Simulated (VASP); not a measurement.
Write the native input for VASP 6.6.1 that does the following.

| Item | Value |
| --- | --- |
| Task | single point |
| Functional | PBEsol |
| Potentials or basis | VASP PAW PBE potentials, release 64 (Ti_sv, O) |
| Cutoff | 600 eV |
| k mesh | 6 × 6 × 4 |
| Occupations | gaussian, width 0.1 eV |
| Spin | no spin polarisation |
| Dipole correction | no |
| Further INCAR settings | ALGO = Normal; EDIFF = 1e-06; NBANDS = 56 |

The structure of TiO lies in POSCAR:

```
TiO
1.0
    4.6700000000     -2.0710000000      0.0000000000
    4.6700000000      2.0710000000      0.0000000000
   -1.7635559969      0.0000000000      5.5830901162
Ti O
5 5
Direct
    0.0000000000      0.0000000000      0.5000000000
    0.3360000000      0.3360000000      0.1640000000
    0.6640000000      0.6640000000      0.8360000000
    0.3400000000      0.3400000000      0.6666000000
    0.6600000000      0.6600000000      0.3334000000
    0.1810000000      0.1810000000      0.3240000000
    0.8190000000      0.8190000000      0.6760000000
    0.1650000000      0.1650000000      0.8190000000
    0.8350000000      0.8350000000      0.1810000000
    0.5000000000      0.5000000000      0.0000000000
```

One way to write it, as run:

INCAR

```
SYSTEM = TiO
PREC = Accurate
ENCUT = 600
EDIFF = 1E-6
ISMEAR = 0
SIGMA = 0.1
LREAL = .False.
LASPH = .True.
NELM = 120
ALGO = Normal
ISIF = 2
LWAVE = .False.
LCHARG = .False.
GGA = PS
NBANDS = 56
GGA_COMPAT = .False.
```

KPOINTS

```
Automatic mesh
0
Gamma
  6 6 4
  0 0 0
```

Potentials or basis: VASP PAW PBE potentials, release 64 (Ti_sv, O).

Launch:

```bash
$ cat potpaw_PBE.64/Ti_sv/POTCAR potpaw_PBE.64/O/POTCAR > POTCAR
$ mpirun -np 1 vasp_std > vasp.out
```

Results of the run:

- Pressure: -5.0 GPa
- Largest force: 2.015 eV/Å
- Band gap on the k mesh: zero (bands 45 and 46 overlap by 1.04 eV)

Caveat: the cell stands under tension; the PAW data sets were made with another functional, which shifts forces and pressure a little; semilocal functionals often make such compounds metallic where correlation or magnetic order opens a gap, which also shifts bond lengths.

Run time: 6.6 min on 1 thread of Oxide Virtual Turin-like Processor (shared host), peak memory 0.4 GiB.
